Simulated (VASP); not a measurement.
Input of a VASP 6.6.1 run:

The input INCAR:

```
PREC = Accurate ; ENCUT = 400
EDIFF = 1E-6 ; ISMEAR = 0
SIGMA = 0.02 ; LREAL = F
LASPH = T ; NELM = 120
ALGO = Normal ; ISIF = 2
LWAVE = F ; LCHARG = F
LDIPOL = T ; IDIPOL = 3
DIPOL = 0.5 0.5 0.500 ; GGA = PE
IVDW = 12 ; NBANDS = 18
GGA_COMPAT = F ; NELMDL = -8
```

The input KPOINTS:

```
regular mesh
0
Gamma
  9 9 1
```

The input POSCAR:

```
PtSe2
1.0
    3.6080000000      0.0000000000      0.0000000000
   -1.8040000000      3.1246196569      0.0000000000
    0.0000000000      0.0000000000     31.1212903780
Se Pt
2 1
Direct
    0.6666666667      0.3333333333      0.4581797546
    0.3333333333      0.6666666667      0.5418202454
    0.0000000000      0.0000000000      0.5000000000
```

Potentials or basis: VASP PAW PBE potentials, release 64 (Se, Pt).

Run with:

```console
$ cat potpaw_PBE.64/Se/POTCAR potpaw_PBE.64/Pt/POTCAR > POTCAR
$ mpirun -np 1 vasp_std > vasp.out
```

Q: Predict the band gap on the k mesh.

A: 1.42 eV (least direct gap 1.66 eV).

Q: Estimate the dispersion energy per atom.

A: -0.317 eV.

Q: What does it give for the largest force?

A: 1.072 eV/Å.

Forces on the atoms (eV/Å):
```
Se   0.000  0.000 -1.072
Se   0.000  0.000  1.072
Pt   0.000  0.000  0.000
```

Caveat: spin-orbit coupling is left out, which moves the levels of the heavy elements.

The PBE+D3(BJ) single point behind this (3 atoms in its input) took 3 min of wall time on one MPI rank of Intel Xeon 8481C. The host was shared, so the time is rough.
